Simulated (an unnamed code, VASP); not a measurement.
**Two plane-wave programs on Hf8Si8O31**

```
Hf Si O
1.0
     6.57250    0.00000    0.00000
     0.00000    6.57250    0.00000
     0.00000    0.00000   11.92640
Hf Si O
8 8 31
Direct
  0.99989 0.49366 0.12815
  0.49994 0.99859 0.37338
  0.99994 0.50240 0.62575
  0.49992 0.00055 0.87437
  0.99993 0.00696 0.99930
  0.99995 0.99942 0.49479
  0.49991 0.49965 0.25067
  0.49991 0.50171 0.75061
  0.49996 0.99960 0.12492
  0.99994 0.49884 0.37526
  0.49993 0.00174 0.62381
  0.99992 0.50995 0.87802
  0.99992 0.96394 0.23961
  0.49991 0.50140 0.00075
  0.99993 0.00289 0.74875
  0.49991 0.49900 0.50043
  0.49981 0.31452 0.40931
  0.99992 0.81752 0.65865
  0.49998 0.31523 0.91076
  0.68597 0.99831 0.03487
  0.18417 0.50165 0.28388
  0.68579 0.00147 0.53360
  0.18527 0.50934 0.78754
  0.99985 0.17677 0.15930
  0.99996 0.18993 0.66024
  0.49986 0.68398 0.40991
  0.49991 0.68671 0.91045
  0.31386 0.99839 0.03491
  0.31407 0.00137 0.53360
  0.81563 0.50173 0.28393
  0.81461 0.50932 0.78751
  0.50009 0.18597 0.21442
  0.99998 0.68263 0.46606
  0.49989 0.18671 0.71514
  0.99990 0.69013 0.97392
  0.18433 0.99108 0.33667
  0.68603 0.50197 0.09100
  0.18483 0.00151 0.84001
  0.68522 0.49945 0.59108
  0.99994 0.31334 0.46434
  0.49987 0.81317 0.21435
  0.99994 0.32049 0.96604
  0.49996 0.81634 0.71471
  0.31380 0.50184 0.09099
  0.81551 0.99079 0.33670
  0.31464 0.49950 0.59112
  0.81504 0.00157 0.84000
```

Alike in both runs: task single point; functional PBE; k mesh 2 × 2 × 1; occupations gaussian, width 0.05 eV; collinear spin.

|  | VASP | unnamed code |
| --- | --- | --- |
| version | VASP 6.6.1 | unnamed code |
| potentials or method | VASP PAW PBE potentials, release 64 (Hf_pv, Si, O) | scalar-relativistic, plane waves, PAW |
| plane-wave cutoff (eV) | 520 | 420 |
| valence electrons in the cell | 298 | 426 |

The unnamed code gave:

```
gap on the k mesh at the Fermi level (eV) : 3.23
rms of the force components (eV/Å)        : 0.009
```

Problem. What did VASP give for the same quantities?

Solution. gap on the k mesh at the Fermi level (eV): 3.21; rms of the force components (eV/Å): 0.091.

Atom by atom the forces differ by 0.091 eV/Å (rms over components). VASP's potentials hold 298 valence electrons a cell and the unnamed code's 426, so a difference there can come from the potentials and not from the codes.

The k mesh is coarse, so the values compare programs but aren't converged. Spin-orbit coupling is off throughout.

Cost of the runs:

|  | VASP | unnamed code |
| --- | --- | --- |
| wall time | not given | 164 s |
| run on | 1 core | 4 threads |
| processor | virtual AMD Turin | Arm Neoverse V2 |
| launch command | `mpirun -np 1 vasp_std > vasp.out` | `dft run input.yaml --threads 4 --pin off --max-ram 10240MiB --backend cpu --events-out ev --progress --plain --runs-dir out` |

Each run was timed once on a shared host, so it is rough. A run may also have computed things that aren't shown. The unnamed code was a development build. These times show the scale of the cost.
